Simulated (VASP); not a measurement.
# YLuO: single point with PBE

Crystal: YLuO.

```
CELL_PARAMETERS angstrom
1.82295 -3.15744 0.00000
-5.46885 -3.15744 0.00000
0.00000 0.00000 -11.98007
ATOMIC_POSITIONS crystal
Y 0.00000 0.66667 0.62087
Y 0.50000 0.16667 0.62087
Y 0.50000 0.83333 0.37913
Y 0.00000 0.33333 0.37913
Lu 0.50000 0.83333 0.87840
Lu 0.00000 0.33333 0.87840
Lu 0.00000 0.66667 0.12160
Lu 0.50000 0.16667 0.12160
O 0.00000 0.66667 0.92368
O 0.50000 0.16667 0.92368
O 0.50000 0.83333 0.07632
O 0.00000 0.33333 0.07632
```

```yaml
Program: VASP 6.6.1
Task: single point
Functional: PBE
Potentials_or_basis: VASP PAW PBE potentials, release 64 (Y_sv, Lu, O)
Cutoff: 520 eV
k_mesh: 6 × 4 × 2
Occupations: gaussian, width 0.2 eV
Spin: no spin polarisation
```

```
Pressure               : 0.5 GPa
Largest force          : 0.094 eV/Å
Band gap on the k mesh : zero (bands 84 and 85 overlap by 0.12 eV)
```

Forces in eV/Å, atoms in the order of the input:
```
Y    0.001  0.001 -0.017
Y    0.001  0.001 -0.017
Y   -0.001 -0.001  0.017
Y   -0.001 -0.001  0.017
Lu  -0.002 -0.001  0.094
Lu  -0.002 -0.001  0.094
Lu   0.002  0.001 -0.094
Lu   0.002  0.001 -0.094
O    0.002  0.001 -0.020
O    0.002  0.001 -0.020
O   -0.002 -0.001  0.020
O   -0.002 -0.001  0.020
```

Stress tensor (GPa, compression positive):
```
 0.67 -0.02  0.00
-0.02  0.69  0.00
 0.00  0.00  0.12
```

Levels at points of the mesh, in eV from the Fermi level:
| k point | band 82 | band 83 | band 84 | band 85 | band 86 | band 87 |
| --- | --- | --- | --- | --- | --- | --- |
| (0.00, 0.00, 0.00) | -0.75 | -0.36 | -0.05 | -0.03 | 1.21 | 1.26 |
| (0.50, 0.00, 0.00) | -0.71 | -0.15 | -0.15 | -0.02 | -0.02 | 0.74 |
| (0.00, 0.50, 0.00) | -0.77 | 0.04 | 0.04 | 0.67 | 0.67 | 1.25 |
| (0.50, 0.50, 0.00) | -0.75 | -0.36 | -0.36 | -0.03 | -0.03 | 1.21 |
| (0.00, 0.00, 0.50) | -0.62 | -0.51 | -0.22 | 0.09 | 0.94 | 1.22 |
| (0.50, 0.00, 0.50) | -0.61 | -0.12 | -0.12 | 0.02 | 0.02 | 0.56 |
| (0.00, 0.50, 0.50) | -0.48 | -0.10 | -0.10 | 0.68 | 0.68 | 1.21 |
| (0.50, 0.50, 0.50) | -0.62 | -0.51 | -0.51 | 0.09 | 0.09 | 0.94 |

Wall time 12 min on 1 thread of AMD EPYC 9R14 (Zen 4), with other jobs on the host, peak memory 0.64 GiB.

Caveat: spin-orbit coupling is left out, which moves the levels of the heavy elements.
